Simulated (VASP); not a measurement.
The system is CdSe.

```
Cd Se
1.0
     4.47276    0.00000    0.00000
    -2.23638    3.87352    0.00000
     0.00000    0.00000    7.33117
Cd Se
2 2
Direct
  0.33333 0.66667 0.00022
  0.66667 0.33333 0.50022
  0.33333 0.66667 0.37478
  0.66667 0.33333 0.87478
```

| Quantity | Value |
| --- | --- |
| Program | VASP 6.6.1 |
| Task | relaxation of cell and atoms |
| Functional | PBE |
| Potentials or basis | VASP PAW PBE potentials, release 64 (Cd, Se) |
| Cutoff | 500 eV |
| k mesh | 12 × 12 × 6 |
| Occupations | gaussian, width 0.02 eV |
| Spin | no spin polarisation |

At the start: pressure -2.3 GPa; volume 31.75 Å³/atom.

Task: How do energy, volume and symmetry change on relaxing?

Result: Over 6 steps the energy falls by 14.0 meV/atom and the volume is 29.95 Å³/atom (-5.7 %); space group P6_3mc (No. 186, to 0.1 Å) before and after.

The path:
```csv
step,energy change (eV),largest force (eV/Å),pressure (GPa),volume (Å³)
1,0.0000,0.0161,-2.31,127.02
2,-0.0550,0.0098,0.33,118.80
3,-0.0559,0.0103,0.01,119.67
4,-0.0559,0.0104,-0.05,119.81
5,-0.0559,0.0099,-0.05,119.81
6,-0.0560,0.0087,-0.04,119.80
```

Final structure:
```
Cd Se
1.0
     4.39135    0.00000    0.00000
    -2.19568    3.80302    0.00000
     0.00000    0.00000    7.17373
Cd Se
2 2
Direct
  0.33333 0.66667 0.99986
  0.66667 0.33333 0.49986
  0.33333 0.66667 0.37514
  0.66667 0.33333 0.87514
```

Run time: the PBE cell relaxation behind this (4 atoms in its input) took 19 min (wall time) on one MPI rank of AMD EPYC 7R13. The command was `mpirun -np 1 vasp_std > vasp.out`. The host was shared with other jobs.
